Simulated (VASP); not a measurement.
## VI: relaxation of cell and atoms with PBE

The system is VI.

```
V I
1.0
     3.84597    0.00000    0.00000
     0.00000    3.84597    0.00000
     0.00000    0.00000    3.84597
V I
1 1
Direct
  0.00000 0.00000 0.00000
  0.50000 0.50000 0.50000
```

* Program: VASP 6.6.1
* Task: relaxation of cell and atoms
* Functional: PBE
* Potentials or basis: VASP PAW PBE potentials, release 64 (V_sv, I)
* Cutoff: 600 eV
* k mesh: 4 × 4 × 4
* Occupations: gaussian, width 0.1 eV
* Spin: collinear spin, ferromagnetic start
* Starting moments: [3.79, 0.0] μB
* Dipole correction: no
* Further INCAR settings: ALGO = Normal; EDIFF = 1e-06; IBRION = 2; EDIFFG = -0.04; NSW = 90; ISIF = 3

- Relaxed volume: 24.17 Å³/atom
- Relaxed cell: a = 3.643 Å, b = 3.643 Å, c = 3.643 Å, α = 90.00°, β = 90.00°, γ = 90.00°
- Space group after relaxing (to 0.1 Å): Pm-3m (No. 221)
- Energy gained by relaxing: 64.7 meV/atom
- Ionic steps: 3
- Pressure after relaxing: -0.1 GPa
- Net moment: 3.68 μB per cell
- Site moments: V +3.01; I -0.06 μB
- Valence electrons inside the program's atomic spheres: V 11.35; I 4.29

Step by step:
| step | energy change (eV) | largest force (eV/Å) | pressure (GPa) | volume (Å³) |
| --- | --- | --- | --- | --- |
| 1 | 0.0000 | 0.0000 | -4.56 | 56.89 |
| 2 | -0.1194 | 0.0000 | -1.34 | 50.48 |
| 3 | -0.1295 | 0.0000 | -0.06 | 48.34 |

Final structure:
```
V I
1.0
     3.64275    0.00000    0.00000
     0.00000    3.64275    0.00000
     0.00000    0.00000    3.64275
V I
1 1
Direct
  0.00000 0.00000 0.00000
  0.50000 0.50000 0.50000
```

Levels at points of the mesh, in eV from the Fermi level:
Spin up:
| k point | band 10 | band 11 | band 12 | band 13 | band 14 | band 15 |
| --- | --- | --- | --- | --- | --- | --- |
| (0.00, 0.00, 0.00) | -2.19 | -0.85 | -0.45 | -0.45 | -0.45 | 4.86 |
| (0.50, 0.00, 0.00) | -0.38 | -0.16 | 0.70 | 0.70 | 1.90 | 4.16 |
| (0.50, 0.50, 0.00) | -1.00 | -1.00 | -0.78 | -0.05 | 0.71 | 5.89 |
| (0.50, 0.50, 0.50) | -0.02 | 0.15 | 0.15 | 0.15 | 0.79 | 0.79 |
Spin down:
```csv
k point,band 4,band 5,band 6,band 7,band 8,band 9,band 10,band 11,band 12,band 13
"(0.00, 0.00, 0.00)",-36.12,-15.67,-3.32,-3.32,-3.32,-0.02,-0.02,0.64,2.14,2.14
"(0.50, 0.00, 0.00)",-36.12,-14.94,-7.47,-3.14,-3.14,0.86,2.27,2.70,2.91,2.91
"(0.50, 0.50, 0.00)",-36.12,-14.37,-6.35,-6.35,-2.19,-1.00,1.35,1.35,1.47,2.93
"(0.50, 0.50, 0.50)",-36.14,-13.72,-5.97,-5.97,-5.97,1.29,1.29,1.29,2.97,2.97
```

Run time: 29 s on 1 thread of AMD EPYC 9R45 96-Core Processor (Zen 5), with other jobs on the host, peak memory 0.18 GiB.

Caveat: the k points lie up to 0.43 Å⁻¹ apart in the final cell; the volume moved by over 15 % at a fixed basis, so the end points are rough; spin-orbit coupling is left out, which moves the levels of the heavy elements; semilocal functionals often make such compounds metallic where correlation or magnetic order opens a gap, which also shifts bond lengths.
